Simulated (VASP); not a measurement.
# Mg (Fmmm) in VASP: further runs

The runs below take Mg through single point, relaxation of cell and atoms, with PBE.

Program: VASP 6.6.1. These are calculated values, not measurements. Logs are shortened: lines on timing, memory, paths and dates and some standing lists are left out, and cuts for length are marked.

## (1) The cell of the first run

It takes space group Fmmm (No. 69, orthorhombic). Conventional cell: a = 3.245 Å, b = 5.263 Å, c = 11.478 Å, α = 90.00°, β = 90.00°, γ = 90.00°. Within 4.1 Å of Mg (site symmetry mm2) lie 11 Mg at 3.08 to 3.74 Å.

## (2) Single point, PBE (atoms taken out, then relaxed in part)

Contents of INCAR:

```
ALGO = Fast
EDIFF = 1E-6
ENCUT = 520
GGA = PE
ISIF = 2
ISMEAR = 0
LASPH = True
LCHARG = False
LREAL = False
LWAVE = False
NBANDS = 12
NELM = 80
PREC = Accurate
SIGMA = 0.1
```

Contents of KPOINTS:

```
k-points
0
Gamma
  8 8 8
```

Contents of POSCAR:

```
Mg
1.0
    5.7391277847     -1.6224630024      0.0000000000
    5.7391277847      1.6224630024      0.0000000000
    0.0000000000      0.0000000000      5.2630303615
Mg
4
Direct
    0.3842690838      0.8842385057      0.7500000000
    0.1157614943      0.6157309162      0.7500000000
    0.8842385057      0.3842690838      0.2500000000
    0.6157309162      0.1157614943      0.2500000000
```

Potentials or basis: VASP PAW PBE potentials, release 64 (Mg).

Command:

```
> cat potpaw_PBE.64/Mg/POTCAR > POTCAR
> mpirun -np 1 vasp_std > vasp.out
```

OUTCAR:

```text
EDIFF = 1E-6
   ENCUT = 520
   GGA = PE
   ISIF = 2
   ISMEAR = 0
   LASPH = True
   LREAL = False
   NELM = 80
   PREC = Accurate

 ion  position               nearest neighbor table
   1  0.384  0.884  0.750-   2 3.08   3 3.09   3 3.09   3 3.09   3 3.09   2 3.11   2 3.11
   2  0.116  0.616  0.750-   1 3.08   4 3.09   4 3.09   4 3.09   4 3.09   1 3.11   1 3.11
   3  0.884  0.384  0.250-   4 3.08   1 3.09   1 3.09   1 3.09   1 3.09   4 3.11   4 3.11
   4  0.616  0.116  0.250-   3 3.08   2 3.09   2 3.09   2 3.09   2 3.09   3 3.11   3 3.11

  LATTYP: Found a base centered orthorhombic cell.
 ALAT       =     3.2449260048
 B/A-ratio  =     3.5372934706
 C/A-ratio  =     1.6219261560

  Lattice vectors:

 A1 = (  -5.7391277847,  -1.6224630024,   0.0000000000)
 A2 = (   5.7391277847,  -1.6224630024,   0.0000000000)
 A3 = (   0.0000000000,   0.0000000000,   5.2630303615)

Analysis of symmetry for initial positions (statically):
=====================================================================
 Subroutine PRICEL returns:
 Original cell was already a primitive cell.

 Routine SETGRP: Setting up the symmetry group for a
 base centered orthorhombic supercell.

 Subroutine GETGRP returns: Found  8 space group operations
 (whereof  4 operations were pure point group operations)
 out of a pool of  8 trial point group operations.

The static configuration has the point symmetry C_2h.
 The point group associated with its full space group is D_2h.

Analysis of symmetry for dynamics (positions and initial velocities):
=====================================================================
 Subroutine PRICEL returns:
 Original cell was already a primitive cell.

 Routine SETGRP: Setting up the symmetry group for a
 base centered orthorhombic supercell.

 Subroutine GETGRP returns: Found  8 space group operations
 (whereof  4 operations were pure point group operations)
 out of a pool of  8 trial point group operations.

The dynamic configuration has the point symmetry C_2h.
 The point group associated with its full space group is D_2h.

 Subroutine INISYM returns: Found  8 space group operations
 (whereof  4 operations are pure point group operations),
 and found     1 'primitive' translations

----------------------------------------------------------------------------------------

                                     Primitive cell

  volume of cell :      98.0137

  direct lattice vectors                    reciprocal lattice vectors
     5.739127785 -1.622463002  0.000000000     0.087121252 -0.308173437  0.000000000
     5.739127785  1.622463002  0.000000000     0.087121252  0.308173437  0.000000000
     0.000000000  0.000000000  5.263030362     0.000000000  0.000000000  0.190004604

  length of vectors
     5.964056834  5.964056834  5.263030362     0.320251432  0.320251432  0.190004604

  position of ions in fractional coordinates (direct lattice)
     0.384269084  0.884238506  0.750000000
     0.115761494  0.615730916  0.750000000
     0.884238506  0.384269084  0.250000000
     0.615730916  0.115761494  0.250000000

  ion indices of the primitive-cell ions
   primitive index   ion index
                 1           1
                 2           2
                 3           3
                 4           4

----------------------------------------------------------------------------------------

 KPOINTS: k-points

Automatic generation of k-mesh.
 Grid dimensions read from file:
 generate k-points for:    8    8    8

 Generating k-lattice:

  Cartesian coordinates                     Fractional coordinates (reciprocal lattice)
     0.010890157 -0.038521680  0.000000000     0.125000000  0.000000000  0.000000000
     0.010890157  0.038521680  0.000000000     0.000000000  0.125000000  0.000000000
     0.000000000  0.000000000  0.023750576     0.000000000  0.000000000  0.125000000

  Length of vectors
     0.040031429  0.040031429  0.023750576

  Shift w.r.t. Gamma in fractional coordinates (k-lattice)
     0.000000000  0.000000000  0.000000000

 Subroutine IBZKPT returns following result:
 ===========================================

 Found    105 irreducible k-points:

 Following reciprocal coordinates:
            Coordinates               Weight
  0.000000  0.000000  0.000000      1.000000
  0.125000 -0.000000  0.000000      4.000000
  0.250000 -0.000000  0.000000      4.000000
  0.375000 -0.000000  0.000000      4.000000
  0.500000 -0.000000  0.000000      2.000000
  0.125000  0.125000  0.000000      2.000000
[... 16 lines left out ...]
  0.125000 -0.000000  0.125000      8.000000
  0.250000 -0.000000  0.125000      8.000000
 [... further k-points ...]
   k-points           NKPTS =    105   k-points in BZ     NKDIM =    105   number of bands    NBANDS=     12
   number of dos      NEDOS =    301   number of ions     NIONS =      4
   total plane-waves  NPLWV =  92160
   dimension x,y,z NGX =    48 NGY =   48 NGZ =   40
   dimension x,y,z NGXF=    96 NGYF=   96 NGZF=   80
   ions per type =               4
   NGX,Y,Z   is equivalent  to a cutoff of  13.38, 13.38, 12.63 a.u.
   NGXF,Y,Z  is equivalent  to a cutoff of  26.76, 26.76, 25.27 a.u.
 SYSTEM =  unknown system
   PREC   = accura    normal or accurate (medium, high low for compatibility)
   ISTART =      0    job   : 0-new  1-cont  2-samecut
   ICHARG =      2    charge: 1-file 2-atom 10-const
   ISPIN  =      1    spin polarized calculation?
   LNONCOLLINEAR =      F non collinear calculations
   LSORBIT =      F    spin-orbit coupling
   LASPH  =      T    aspherical Exc in radial PAW
   ENCUT  =  520.0 eV  38.22 Ry    6.18 a.u.  11.09 11.09  9.79*2*pi/ulx,y,z
   NELM   =     80;   NELMIN=  2; NELMDL= -5     # of ELM steps
   EDIFF  = 0.1E-05   stopping-criterion for ELM
   LREAL  =      F    real-space projection
   EDIFFG = 0.1E-04   stopping-criterion for IOM
   NSW    =      0    number of steps for IOM
   IBRION =     -1    ionic relax: 0-MD 1-quasi-New 2-CG
   NFREE  =      0    steps in history (QN), initial steepest desc. (CG)
   ISIF   =      2    stress and relaxation
   ISYM   =      2    0-nonsym 1-usesym 2-fastsym
   POTIM  = 0.5000    time-step for ionic-motion
   TEBEG  =    0.0;   TEEND  =   0.0 temperature during run
   PSTRESS=    0.0 pullay stress
   NELECT =       8.0000    total number of electrons
   NUPDOWN=      -1.0000    fix difference up-down
   EMIN   =  10.00;   EMAX   =-10.00  energy-range for DOS
   EFERMI =   0.00;   METHOD = LEGACY
   ISMEAR =     0;   SIGMA  =   0.10  broadening in eV -4-tet -1-fermi 0-gaus
   EFERMI_NEDOS =   21; number of points for ismear=-14 and -15
   IALGO  =     68    algorithm
   IMIX   =      4    mixing-type and parameters
     AMIX     =   0.40;   BMIX     =  1.00
     AMIX_MAG =   1.60;   BMIX_MAG =  1.00
  volume/ion in A,a.u.               =      24.50       165.36
  Fermi-wavevector in a.u.,A,eV,Ry     =   0.710138  1.341966  6.861360  0.504296
  Thomas-Fermi vector in A             =   1.796905
   LORBIT       =      0    0 simple, 1 ext, 2 COOP (PROOUT), +10 PAW based schemes
   GGA     = PE    functional components
   LHFCALC =     F    Hartree Fock is set to
   AEXX    =    0.0000 exact exchange contribution
   IVDW    =     0    specifies the selected vdW correction
   LEPSILON=     F    determine dielectric tensor
   LRPA    =     F    only Hartree local field effects (RPA)
 non-spin polarized calculation
 RMM-DIIS sequential band-by-band and
 Gauss-broadening in eV      SIGMA  =   0.10
  energy-cutoff  :      520.00
  volume of cell :       98.01
 maximum number of plane-waves:      2658
 NGX is ok and might be reduce to    48
   NGX = 23   NGY = 23   NGZ = 19

 number of electron       8.0000000 magnetization

 Free energy of the ion-electron system (eV)
  ---------------------------------------------------
  ext. energy  EPLUGINS =         0.00000000
  ---------------------------------------------------
  free energy    TOTEN  =        -5.47877908 eV

  energy without entropy =       -5.47026291  energy(sigma->0) =       -5.47452099

 E-fermi :   2.2504     XC(G=0):  -8.2738

 val. band max:        2.2305306125   @ k =   0.3750   0.1250   0.0000
 cond. band min:       2.2806379051   @ k =  -0.3750   0.2500   0.1250
 fundamental gap:      0.0501072927
 Fermi energy:         2.2503784939

 k-point     1 :       0.0000    0.0000    0.0000
  band No.  band energies     occupation
      1      -4.3964      2.00000
      2       0.0254      2.00000
      3       0.2392      2.00000
      4       0.7209      2.00000
      5       1.1241      2.00000
      6       4.4995      0.00000
      7       5.0178      0.00000
      8       5.5983      0.00000
      9       5.9545      0.00000
     10       9.6315      0.00000
     11      10.3156      0.00000
     12      10.9268      0.00000

 k-point     2 :       0.1250   -0.0000    0.0000
  band No.  band energies     occupation
      1      -4.1556      2.00000
      2      -0.1915      2.00000
      3       0.9154      2.00000
      4       0.9415      2.00000
      5       1.3586      2.00000
      6       4.5008      0.00000
      7       4.9660      0.00000
      8       5.8705      0.00000
      9       6.0474      0.00000
     10       7.6286      0.00000
     11       8.0191      0.00000
     12      11.2316      0.00000

 k-point     3 :       0.2500   -0.0000    0.0000
  band No.  band energies     occupation
      1      -3.4368      2.00000
      2      -0.0363      2.00000
      3       1.6037      2.00000
      4       2.0413      1.99690
      5       2.1263      1.92075
      6       3.8125      0.00000
      7       4.7300      0.00000
      8       4.7843      0.00000
      9       5.8758      0.00000
     10       7.1706      0.00000
     11       8.1365      0.00000
     12       8.6754      0.00000
[... 286 lines left out ...]
 k-point    23 :       0.1250   -0.0000    0.1250
  band No.  band energies     occupation
      1      -4.0707      2.00000
      2      -0.1094      2.00000
      3      -0.0864      2.00000
      4       0.9957      2.00000
      5       2.5329      0.00006
      6       3.6745      0.00000
      7       4.6529      0.00000
      8       6.1327      0.00000
      9       6.8766      0.00000
     10       7.8378      0.00000
     11       8.3025      0.00000
     12      10.5607      0.00000

 k-point    24 :       0.2500   -0.0000    0.1250
  band No.  band energies     occupation
      1      -3.3525      2.00000
      2       0.0452      2.00000
      3       0.5986      2.00000
      4       2.2045      1.48362
      5       3.1760      0.00000
      6       3.6429      0.00000
      7       4.1081      0.00000
      8       5.2253      0.00000
      9       5.8170      0.00000
     10       7.2410      0.00000
     11       7.8373      0.00000
     12       8.9335      0.00000

 [... further k-points ...]
[... 5 lines left out ...]
  --------------------------------------------------------------------------------------
  -------------------------------------------------------------------------------------
  Total       -0.0545739     -0.0649199     -0.0686869      0.0000000      0.0000000      0.0000000
  in kB       -0.8920906     -1.0612121     -1.1227879      0.0000000      0.0000000      0.0000000
  external PRESSURE =      -1.0253635 kB  Pullay stress =       0.0000000 kB

 VOLUME and BASIS-vectors are now :
 -----------------------------------------------------------------------------
  energy-cutoff  :      520.00
  volume of cell :       98.01
      direct lattice vectors                 reciprocal lattice vectors
     5.739127785 -1.622463002  0.000000000     0.087121252 -0.308173437  0.000000000
     5.739127785  1.622463002  0.000000000     0.087121252  0.308173437  0.000000000
     0.000000000  0.000000000  5.263030362     0.000000000  0.000000000  0.190004604

 POSITION                                       TOTAL-FORCE (eV/Angst)
 -----------------------------------------------------------------------------------
      7.28013      0.81118      3.94727         0.002262      0.000116      0.000000
      4.19813      0.81118      3.94727        -0.002262      0.000116      0.000000
      7.28013     -0.81118      1.31576         0.002262     -0.000116     -0.000000
      4.19813     -0.81118      1.31576        -0.002262     -0.000116     -0.000000
 -----------------------------------------------------------------------------------
    total drift:                                0.000000      0.000000      0.000000

  FREE ENERGIE OF THE ION-ELECTRON SYSTEM (eV)
  ---------------------------------------------------
  free  energy   TOTEN  =        -5.4787790811 eV

  energy  without entropy=       -5.4702629069  energy(sigma->0) =       -5.47452099
```

It took 78 s on 1 thread of Intel Xeon 6975P-C (Granite Rapids), shared host; peak memory 0.34 GiB.

Results:

| Item | Value |
| --- | --- |
| Free energy | -5.4788 eV |
| Pressure | -0.1 GPa |
| Band gap on the k mesh | zero (bands 4 and 5 overlap by 2.14 eV) |

Forces on the atoms (eV/Å):
```
Mg   0.002  0.000  0.000
Mg  -0.002  0.000  0.000
Mg   0.002  0.000  0.000
Mg  -0.002  0.000  0.000
```

Levels at points of the mesh, in eV from the Fermi level:
```csv
k point,band 2,band 3,band 4,band 5,band 6,band 7
"(0.00, 0.00, 0.00)",-2.22,-2.01,-1.53,-1.13,2.25,2.77
"(0.50, 0.00, 0.00)",-2.87,-0.63,-0.63,2.01,2.01,2.34
"(0.50, 0.50, 0.00)",-5.18,-0.75,-0.27,-0.15,0.31,3.12
"(0.00, 0.00, 0.50)",-5.29,-0.90,-0.90,-0.75,-0.75,4.98
"(0.50, 0.00, 0.50)",-1.66,-1.49,-1.49,0.38,0.38,1.11
"(0.50, 0.50, 0.50)",-4.44,-3.85,-3.85,4.20,4.20,4.35
```

Caveat: the cell differs from its parent crystal (atoms taken out, then relaxed in part).

(Part 1 of 2 ends here.)

The gap in the log of VASP goes by the Fermi energy; the results here count the filled bands.